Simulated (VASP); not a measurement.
# Mg (P6_3/mmc) in VASP: relaxation of cell and atoms with r2SCAN

Aim: the relaxation of cell and atoms of Mg with r2SCAN.

All numbers are computed with VASP 6.6.1; they aren't measurements. Logs are shortened: lines on timing, memory, paths and dates and some standing lists are left out, and cuts for length are marked.

### 1 The cell of the first run

Symmetry: P6_3/mmc, No. 194, hexagonal system. Conventional cell: a = 2.920 Å, b = 2.920 Å, c = 5.715 Å, α = 90.00°, β = 90.00°, γ = 120.00°. Within 3.8 Å of Mg (site symmetry -6m2) lie 12 Mg at 2.92 to 3.32 Å.

### 2 Relaxation of cell and atoms, r2SCAN

File POSCAR:

```
Mg
1.0
    2.9196479758      0.0000000000      0.0000000000
   -1.4598239879      2.5284893172      0.0000000000
    0.0000000000      0.0000000000      5.7145534142
Mg
2
Direct
    0.3333333333      0.6666666667      0.2500000000
    0.6666666667      0.3333333333      0.7500000000
```

File INCAR.step1:

```
SYSTEM = Mg
PREC = Accurate ; ENCUT = 600
ISMEAR = 0 ; SIGMA = 0.1
LREAL = .False. ; LASPH = .True.
NELM = 80 ; GGA = PE
ALGO = Normal ; EDIFF = 1E-4
LWAVE = .True. ; LCHARG = .False.
```

File INCAR.step2:

```
SYSTEM = Mg
PREC = Accurate ; ENCUT = 600
EDIFF = 1E-7 ; ISMEAR = 0
SIGMA = 0.1 ; LREAL = .False.
LASPH = .True. ; NELM = 80
ALGO = Normal ; ISIF = 3
LWAVE = .False. ; LCHARG = .False.
METAGGA = R2SCAN ; LMIXTAU = .True.
IBRION = 2 ; NSW = 80
EDIFFG = -0.01 ; ISTART = 1
```

File KPOINTS:

```
Automatic mesh
0
Gamma
  18 18 8
  0 0 0
```

Potentials or basis: VASP PAW PBE potentials, release 64 (Mg).

Started as:

```console
$ cat potpaw_PBE.64/Mg/POTCAR > POTCAR
$ cp INCAR.step1 INCAR
$ mpirun -np 1 vasp_std > vasp.out
$ cp INCAR.step2 INCAR
$ mpirun -np 1 vasp_std > vasp.out
```

OUTCAR:

```text
SYSTEM = Mg
   PREC = Accurate
   ENCUT = 600
   EDIFF = 1E-7
   ISMEAR = 0
   LREAL = .False.
   LASPH = .True.
   NELM = 80
   ISIF = 3
   METAGGA = R2SCAN
   IBRION = 2
   NSW = 80
   EDIFFG = -0.01
   ISTART = 1

 ion  position               nearest neighbor table
   1  0.333  0.667  0.250-   2 3.32   2 3.32   2 3.32   2 3.32   2 3.32   2 3.32
   2  0.667  0.333  0.750-   1 3.32   1 3.32   1 3.32   1 3.32   1 3.32   1 3.32

  LATTYP: Found a hexagonal cell.
 ALAT       =     2.9196479758
 C/A-ratio  =     1.9572748022

  Lattice vectors:

 A1 = (   2.9196479758,   0.0000000000,   0.0000000000)
 A2 = (  -1.4598239879,   2.5284893172,   0.0000000000)
 A3 = (   0.0000000000,   0.0000000000,   5.7145534142)

Analysis of symmetry for initial positions (statically):
=====================================================================
 Subroutine PRICEL returns:
 Original cell was already a primitive cell.

 Routine SETGRP: Setting up the symmetry group for a
 hexagonal supercell.

 Subroutine GETGRP returns: Found 24 space group operations
 (whereof 12 operations were pure point group operations)
 out of a pool of 24 trial point group operations.

The static configuration has the point symmetry D_3d.
 The point group associated with its full space group is D_6h.

Analysis of symmetry for dynamics (positions and initial velocities):
=====================================================================
 Subroutine PRICEL returns:
 Original cell was already a primitive cell.

 Routine SETGRP: Setting up the symmetry group for a
 hexagonal supercell.

 Subroutine GETGRP returns: Found 24 space group operations
 (whereof 12 operations were pure point group operations)
 out of a pool of 24 trial point group operations.

The dynamic configuration has the point symmetry D_3d.
 The point group associated with its full space group is D_6h.

 Subroutine INISYM returns: Found 24 space group operations
 (whereof 12 operations are pure point group operations),
 and found     1 'primitive' translations

----------------------------------------------------------------------------------------

                                     Primitive cell

  volume of cell :      42.1865

  direct lattice vectors                    reciprocal lattice vectors
     2.919647976  0.000000000  0.000000000     0.342507045  0.197746535  0.000000000
    -1.459823988  2.528489317  0.000000000     0.000000000  0.395493069  0.000000000
     0.000000000  0.000000000  5.714553414     0.000000000  0.000000000  0.174991802

  length of vectors
     2.919647976  2.919647976  5.714553414     0.395493069  0.395493069  0.174991802

  position of ions in fractional coordinates (direct lattice)
     0.333333333  0.666666667  0.250000000
     0.666666667  0.333333333  0.750000000

  ion indices of the primitive-cell ions
   primitive index   ion index
                 1           1
                 2           2

----------------------------------------------------------------------------------------

 KPOINTS: Automatic mesh

Automatic generation of k-mesh.
 Grid dimensions read from file:
 generate k-points for:   18   18    8

 Generating k-lattice:

  Cartesian coordinates                     Fractional coordinates (reciprocal lattice)
     0.019028169  0.010985919  0.000000000     0.055555556  0.000000000  0.000000000
     0.000000000  0.021971837  0.000000000     0.000000000  0.055555556  0.000000000
     0.000000000  0.000000000  0.021873975     0.000000000  0.000000000  0.125000000

  Length of vectors
     0.021971837  0.021971837  0.021873975

  Shift w.r.t. Gamma in fractional coordinates (k-lattice)
     0.000000000  0.000000000  0.000000000

 Subroutine IBZKPT returns following result:
 ===========================================

 Found    185 irreducible k-points:

 Following reciprocal coordinates:
            Coordinates               Weight
  0.000000  0.000000  0.000000      1.000000
  0.055556 -0.000000  0.000000      6.000000
  0.111111 -0.000000  0.000000      6.000000
  0.166667 -0.000000  0.000000      6.000000
  0.222222 -0.000000  0.000000      6.000000
  0.277778  0.000000  0.000000      6.000000
[... 16 lines left out ...]
  0.333333  0.111111  0.000000     12.000000
  0.388889  0.111111  0.000000     12.000000
 [... further k-points ...]
   k-points           NKPTS =    185   k-points in BZ     NKDIM =    185   number of bands    NBANDS=      6
   number of dos      NEDOS =    301   number of ions     NIONS =      2
   total plane-waves  NPLWV =  27648
   dimension x,y,z NGX =    24 NGY =   24 NGZ =   48
   dimension x,y,z NGXF=    48 NGYF=   48 NGZF=   96
   ions per type =               2
   NGX,Y,Z   is equivalent  to a cutoff of  13.67, 13.67, 13.96 a.u.
   NGXF,Y,Z  is equivalent  to a cutoff of  27.33, 27.33, 27.93 a.u.
 SYSTEM =  Mg
   PREC   = accura    normal or accurate (medium, high low for compatibility)
   ISTART =      1    job   : 0-new  1-cont  2-samecut
   ICHARG =      0    charge: 1-file 2-atom 10-const
   ISPIN  =      1    spin polarized calculation?
   LNONCOLLINEAR =      F non collinear calculations
   LSORBIT =      F    spin-orbit coupling
   LASPH  =      T    aspherical Exc in radial PAW
   ENCUT  =  600.0 eV  44.10 Ry    6.64 a.u.   5.83  5.83 11.41*2*pi/ulx,y,z
   NELM   =     80;   NELMIN=  2; NELMDL=  0     # of ELM steps
   EDIFF  = 0.1E-06   stopping-criterion for ELM
   LREAL  =      F    real-space projection
   EDIFFG = -.1E-01   stopping-criterion for IOM
   NSW    =     80    number of steps for IOM
   IBRION =      2    ionic relax: 0-MD 1-quasi-New 2-CG
   NFREE  =      1    steps in history (QN), initial steepest desc. (CG)
   ISIF   =      3    stress and relaxation
   ISYM   =      2    0-nonsym 1-usesym 2-fastsym
   POTIM  = 0.5000    time-step for ionic-motion
   TEBEG  =    0.0;   TEEND  =   0.0 temperature during run
   PSTRESS=    0.0 pullay stress
   NELECT =       4.0000    total number of electrons
   NUPDOWN=      -1.0000    fix difference up-down
   EMIN   =  10.00;   EMAX   =-10.00  energy-range for DOS
   EFERMI =   0.00;   METHOD = LEGACY
   ISMEAR =     0;   SIGMA  =   0.10  broadening in eV -4-tet -1-fermi 0-gaus
   EFERMI_NEDOS =   21; number of points for ismear=-14 and -15
   IALGO  =     38    algorithm
   IMIX   =      4    mixing-type and parameters
     AMIX     =   0.40;   BMIX     =  1.00
     AMIX_MAG =   1.60;   BMIX_MAG =  1.00
  volume/ion in A,a.u.               =      21.09       142.34
  Fermi-wavevector in a.u.,A,eV,Ry     =   0.746512  1.410703  7.582259  0.557280
  Thomas-Fermi vector in A             =   1.842351
   LORBIT       =      0    0 simple, 1 ext, 2 COOP (PROOUT), +10 PAW based schemes
   METAGGA = R2SCAN    functional components
   LHFCALC =     F    Hartree Fock is set to
   AEXX    =    0.0000 exact exchange contribution
   IVDW    =     0    specifies the selected vdW correction
   LEPSILON=     F    determine dielectric tensor
   LRPA    =     F    only Hartree local field effects (RPA)
 conjugate gradient relaxation of ions
 non-spin polarized calculation
 Gauss-broadening in eV      SIGMA  =   0.10
  energy-cutoff  :      600.00
  volume of cell :       42.19
 maximum number of plane-waves:      1424
 NGX is ok and might be reduce to    24
   NGX = 11   NGY = 11   NGZ = 23

--------------------------------------- Ionic step        1  -------------------------------------------

 number of electron       4.0000000 magnetization

 Free energy of the ion-electron system (eV)
  ---------------------------------------------------
  ext. energy  EPLUGINS =         0.00000000
  ---------------------------------------------------
  free energy    TOTEN  =        -8.05398328 eV

  energy without entropy =       -8.05216243  energy(sigma->0) =       -8.05307286

------------------------ aborting loop because EDIFF is reached ----------------------------------------

  FORCE on cell =-STRESS in cart. coord.  units (eV):
  Direction    XX          YY          ZZ          XY          YZ          ZX
  --------------------------------------------------------------------------------------
  -------------------------------------------------------------------------------------
  Total        2.5056967      2.5056967     -1.1431024      0.0000000      0.0000000      0.0000000
  in kB       95.1623525     95.1623525    -43.4132020      0.0000000      0.0000000      0.0000000
  external PRESSURE =      48.9705010 kB  Pullay stress =       0.0000000 kB
[... 89 lines left out ...]
  FREE ENERGIE OF THE ION-ELECTRON SYSTEM (eV)
  ---------------------------------------------------
  free  energy   TOTEN  =        -8.2542022806 eV

  energy  without entropy=       -8.2503730137  energy(sigma->0) =       -8.25228765

[... ionic steps 4 to 8 ...]

--------------------------------------- Ionic step        9  -------------------------------------------

 number of electron       4.0000000 magnetization

------------------------ aborting loop because EDIFF is reached ----------------------------------------

  FORCE on cell =-STRESS in cart. coord.  units (eV):
  Direction    XX          YY          ZZ          XY          YZ          ZX
  --------------------------------------------------------------------------------------
  -------------------------------------------------------------------------------------
  Total        0.0262856      0.0262856      0.0367678      0.0000000      0.0000000      0.0000000
  in kB        0.9423738      0.9423738      1.3181753      0.0000000      0.0000000      0.0000000
  external PRESSURE =       1.0676410 kB  Pullay stress =       0.0000000 kB
[... 57 lines left out ...]
  energy  without entropy=       -8.2979657483  energy(sigma->0) =       -8.29948206

--------------------------------------- Ionic step       11  -------------------------------------------

 number of electron       4.0000000 magnetization

 Free energy of the ion-electron system (eV)
  ---------------------------------------------------
  ext. energy  EPLUGINS =         0.00000000
  ---------------------------------------------------
  free energy    TOTEN  =        -8.30102962 eV

  energy without entropy =       -8.29796325  energy(sigma->0) =       -8.29949644

 E-fermi :   2.7821     XC(G=0):  -9.1181

 val. band max:        2.7613726256   @ k =   0.2778   0.0556   0.0000
 cond. band min:       2.7899606042   @ k =   0.5000  -0.0000   0.3750
 fundamental gap:      0.0285879786
 Fermi energy:         2.7820899399

 k-point     1 :       0.0000    0.0000    0.0000
  band No.  band energies     occupation
      1      -4.7225      2.00000
      2       0.8960      2.00000
      3       1.6922      2.00000
      4      14.4920      0.00000
      5      14.4920      0.00000
      6      14.6716      0.00000

 k-point     2 :       0.0556   -0.0000    0.0000
  band No.  band energies     occupation
      1      -4.6573      2.00000
      2       0.9561      2.00000
      3       1.7541      2.00000
      4      12.9863      0.00000
      5      13.6586      0.00000
      6      14.4919      0.00000
[... 190 lines left out ...]
 k-point    24 :       0.3889    0.1111    0.0000
  band No.  band energies     occupation
      1      -0.4494      2.00000
      2       1.7471      2.00000
      3       4.9300      0.00000
      4       5.7522      0.00000
      5       7.0827      0.00000
      6       7.1293      0.00000

 [... further k-points ...]
[... 5 lines left out ...]
  --------------------------------------------------------------------------------------
  -------------------------------------------------------------------------------------
  Total        0.0007251      0.0007251      0.0004290      0.0000000      0.0000000      0.0000000
  in kB        0.0259277      0.0259277      0.0153420      0.0000000      0.0000000      0.0000000
  external PRESSURE =       0.0223991 kB  Pullay stress =       0.0000000 kB
[... 17 lines left out ...]
  FREE ENERGIE OF THE ION-ELECTRON SYSTEM (eV)
  ---------------------------------------------------
  free  energy   TOTEN  =        -8.3010296189 eV

  energy  without entropy=       -8.2979632517  energy(sigma->0) =       -8.29949644

 reached required accuracy - stopping structural energy minimisation
```

It took 7.4 min on 1 thread of Intel Xeon 6975P-C (Granite Rapids), shared host; peak memory 0.21 GiB.

Results:

* Free energy: -8.3010 eV
* Relaxed volume: 22.40 Å³/atom
* Relaxed cell: a = 3.183 Å, b = 3.183 Å, c = 5.108 Å, α = 90.00°, β = 90.00°, γ = 120.00°
* Space group after relaxing (to 0.1 Å): P6_3/mmc (No. 194)
* Energy gained by relaxing: 123.5 meV/atom
* Ionic steps: 11
* Pressure after relaxing: 0.0 GPa
* Band gap on the k mesh: zero (bands 2 and 3 overlap by 2.09 eV)

The path:
```
step  energy change (eV)  largest force (eV/Å)  pressure (GPa)  volume (Å³)
   1              0.0000                0.0000            4.90        42.19
   2             -0.1878                0.0000           -0.55        46.13
   3             -0.2002                0.0000           -2.32        48.14
   4             -0.2011                0.0000           -1.94        47.67
   5             -0.2335                0.0000           -0.98        46.06
   6             -0.2459                0.0000            0.11        44.69
   7             -0.2463                0.0000            0.41        44.36
   8             -0.2463                0.0000            0.34        44.43
   9             -0.2470                0.0000            0.11        44.69
  10             -0.2470                0.0000            0.08        44.72
  11             -0.2470                0.0000            0.00        44.80
```

Final structure:
```
Mg
1.0
     3.18259    0.00000    0.00000
    -1.59130    2.75620    0.00000
     0.00000    0.00000    5.10768
Mg
2
Direct
  0.33333 0.66667 0.25000
  0.66667 0.33333 0.75000
```

Caveat: the PAW data sets were made with another functional, which shifts forces and pressure a little. Zero-point motion and thermal expansion aren't in these numbers.

The gap in the log of VASP goes by the Fermi energy; the results here count the filled bands.